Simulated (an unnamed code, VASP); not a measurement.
LiNbO3 in VASP and in the unnamed code

File INCAR:

```
SYSTEM = LiNbO3
PREC     = Accurate       ! precision mode
ENCUT    = 520            ! plane-wave cutoff, eV
EDIFF    = 1E-6           ! SCF threshold, eV
ISMEAR   = 0              ! smearing method
SIGMA    = 0.05           ! smearing width, eV
LREAL    = .False.        ! projectors in reciprocal space
LASPH    = .True.         ! aspherical terms in the spheres
NELM     = 80             ! most SCF steps
ALGO     = Normal         ! electronic algorithm
ISIF     = 2              ! what is computed and relaxed
LWAVE    = .False.        ! write WAVECAR
LCHARG   = .False.        ! write CHGCAR
GGA      = PE             ! functional
NBANDS   = 45             ! bands
```

File KPOINTS:

```
Automatic mesh
0
Gamma
  6 6 6
  0 0 0
```

POSCAR

```
LiNbO3
1.0
    2.5048192932      1.4461580933      4.9986173815
   -2.5048192932      1.4461580933      4.9986173815
    0.0000000000     -2.8923161864      4.9986173816
Li Nb O
2 2 6
Direct
    0.2500000000      0.2500000000      0.2500000000
    0.7500000000      0.7500000000      0.7500000000
    0.0000000000      0.0000000000      0.0000000000
    0.5000000000      0.5000000000      0.5000000000
    0.1207624291      0.3792375709      0.7500000000
    0.7500000000      0.1207624291      0.3792375709
    0.3792375709      0.7500000000      0.1207624291
    0.8792375709      0.6207624291      0.2500000000
    0.2500000000      0.8792375709      0.6207624291
    0.6207624291      0.2500000000      0.8792375709
```

Input for the unnamed code:

```yaml
crystal:
  lattice:
    - [2.5048192932, 1.4461580933, 4.9986173815]
    - [-2.5048192932, 1.4461580933, 4.9986173815]
    - [0.0, -2.8923161864, 4.9986173816]
  atoms:
    - { symbol: Li, position: [0.25, 0.25, 0.25] }
    - { symbol: Li, position: [0.75, 0.75, 0.75] }
    - { symbol: Nb, position: [0.0, 0.0, 0.0] }
    - { symbol: Nb, position: [0.5, 0.5, 0.5] }
    - { symbol: O, position: [0.1207624291, 0.3792375709, 0.75] }
    - { symbol: O, position: [0.75, 0.1207624291, 0.3792375709] }
    - { symbol: O, position: [0.3792375709, 0.75, 0.1207624291] }
    - { symbol: O, position: [0.8792375709, 0.6207624291, 0.25] }
    - { symbol: O, position: [0.25, 0.8792375709, 0.6207624291] }
    - { symbol: O, position: [0.6207624291, 0.25, 0.8792375709] }
basis:
  ecutwfc: 520.0
kpoints:
  mp_grid: { grid: [6, 6, 6] }
hamiltonian:
  xc: pbe
  pseudopotentials: { kind: paw, paw: { folder: soft_1 } }
scf:
  occupations: { method: gaussian, width: 0.05 }
output:
  forces: true
  stress: true
  eigenvalues: true
```

Alike in both runs: task single point; functional PBE; k mesh 6 × 6 × 6; occupations gaussian, width 0.05 eV; no spin polarisation.

|  | VASP | unnamed code |
| --- | --- | --- |
| version | VASP 6.6.1 | unnamed code |
| potentials or method | VASP PAW PBE potentials, release 64 (Li_sv, Nb_sv, O) | scalar-relativistic, plane waves, PAW |
| plane-wave cutoff (eV) | 520 | 520 |
| valence electrons in the cell | 68 | 68 |

VASP gave:

* gap on the k mesh at the Fermi level (eV): 2.19
* least direct gap on the mesh (eV): 2.25
* rms of the force components (eV/Å): 0.174

Question: What did the unnamed code give for the same quantities?

Answer: gap on the k mesh at the Fermi level (eV): 2.21; least direct gap on the mesh (eV): 2.27; rms of the force components (eV/Å): 0.159.

Atom by atom the forces differ by 0.014 eV/Å (rms over components).

Noted on VASP's run: the cutoff is under 1.25 times that of the potentials, so the pressure is a little rough.

Run times:

- unnamed code: 13 s of wall time on 2 threads of an Arm Neoverse N1, started by `dft run input.yaml --threads 2 --pin off --max-ram 4096MiB --backend cpu --events-out ev --progress --plain --runs-dir out`.

Each time is that of a single run on a shared host, so it is rough. A time includes anything else that the run computed. The unnamed code was a development build. These times show the scale of the cost.
